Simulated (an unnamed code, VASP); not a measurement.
Te6Mo3H in VASP and in the unnamed code

Contents of INCAR:

```
SYSTEM = Te6Mo3H
ALGO     = Normal         ! electronic algorithm
EDIFF    = 1E-6           ! SCF threshold, eV
ENCUT    = 400            ! plane-wave cutoff, eV
GGA      = PS             ! functional
GGA_COMPAT= .FALSE.      
ISIF     = 2              ! what is computed and relaxed
ISMEAR   = 0              ! smearing method
IVDW     = 12             ! dispersion correction
LASPH    = .TRUE.         ! aspherical terms in the spheres
LCHARG   = .FALSE.        ! write CHGCAR
LREAL    = .FALSE.        ! projectors in reciprocal space
LWAVE    = .FALSE.        ! write WAVECAR
NBANDS   = 50             ! bands
NELM     = 120            ! most SCF steps
PREC     = Accurate       ! precision mode
SIGMA    = 0.05           ! smearing width, eV
```

The input KPOINTS:

```
k-points
0
G
  9 9 2
  0 0 0
```

The input POSCAR:

```
Te6Mo3H
1.0
    3.4334348991      0.0000000000      0.0000000000
   -1.7167174496      2.9734418449      0.0000000000
    0.0000000000      0.0000000000     20.7704276327
Te Mo H
6 3 1
Direct
    0.0000000000      0.0000000000      0.9125759158
    0.3333333333      0.6666666667      0.5917813750
    0.3333333333      0.6666666667      0.2333059430
    0.3333333333      0.6666666667      0.7666940570
    0.3333333333      0.6666666667      0.4082186250
    0.0000000000      0.0000000000      0.0874240842
    0.0000000000      0.0000000000      0.6791506171
    0.0000000000      0.0000000000      0.3208493829
    0.3333333333      0.6666666667      0.0000000000
   -0.1773098515     -0.4011549258      0.6273436355
```

Input for the unnamed code:

```yaml
crystal:
  lattice:
    - [3.4334348991, 0.0, 0.0]
    - [-1.7167174496, 2.9734418449, 0.0]
    - [0.0, 0.0, 20.7704276327]
  atoms:
    - { symbol: Te, position: [0.0, 0.0, 0.9125759158] }
    - { symbol: Te, position: [0.3333333333, 0.6666666667, 0.591781375] }
    - { symbol: Te, position: [0.3333333333, 0.6666666667, 0.233305943] }
    - { symbol: Te, position: [0.3333333333, 0.6666666667, 0.766694057] }
    - { symbol: Te, position: [0.3333333333, 0.6666666667, 0.408218625] }
    - { symbol: Te, position: [0.0, 0.0, 0.0874240842] }
    - { symbol: Mo, position: [0.0, 0.0, 0.6791506171] }
    - { symbol: Mo, position: [0.0, 0.0, 0.3208493829] }
    - { symbol: Mo, position: [0.3333333333, 0.6666666667, 0.0] }
    - { symbol: H, position: [-0.1773098515, -0.4011549258, 0.6273436355] }
basis:
  ecutwfc: 420
kpoints:
  mp_grid: { grid: [9, 9, 2] }
hamiltonian:
  xc: pbesol
  pseudopotentials: { kind: paw, paw: { folder: soft_1 } }
  dispersion: d3bj
scf:
  occupations: { method: gaussian, width: 0.05 }
output:
  forces: true
  stress: true
  eigenvalues: true
  write_density: true
  write_potential: true
  elf: true
  volumetric_format: npy
```

Alike in both runs: task single point; functional PBEsol; dispersion D3(BJ); k mesh 9 × 9 × 2; occupations gaussian, width 0.05 eV; no spin polarisation.

```csv
,VASP,unnamed code
version,VASP 6.6.1,unnamed code
potentials or method,"VASP PAW PBE potentials, release 64 (Te, Mo_sv, H)","scalar-relativistic, plane waves, PAW"
plane-wave cutoff (eV),400,420
valence electrons in the cell,79,139
```

|  | VASP | unnamed code | unnamed code less VASP |
| --- | --- | --- | --- |
| gap on the k mesh at the Fermi level (eV) | none | none | - |
| pressure (GPa) | 3.7 | 3.8 | +0.07 |
| traceless stress, the component that is largest in VASP (GPa) | -1.40 | -1.36 | +0.039 |
| rms of the force components (eV/Å) | 0.643 | 0.631 | -0.0121 |

VASP's potentials were made for PBE, not for PBEsol, and the unnamed code warns of the same on its side. Atom by atom the forces differ by 0.018 eV/Å (rms over components). A gap of «none» marks a metal or a gap that the smearing closes. VASP's potentials hold 79 valence electrons a cell and the unnamed code's 139, so a difference there can come from the potentials and not from the codes.

Neither program's run includes spin-orbit coupling.

How long it took:

|  | VASP | unnamed code |
| --- | --- | --- |
| wall time | not given | 68 s |
| run on | 1 core | 4 threads |
| processor | Intel Xeon Platinum 8259CL (Skylake/Cascade Lake) | Arm Neoverse V2 |
| launch command | `mpirun -np 1 vasp_std > vasp.out` | `dft run input.yaml --threads 4 --pin off --max-ram 8192MiB --backend cpu --events-out ev --progress --plain --runs-dir out` |

Each run was timed once on a shared host, so it is rough. A time includes anything else that the run computed. The unnamed code was a development build.
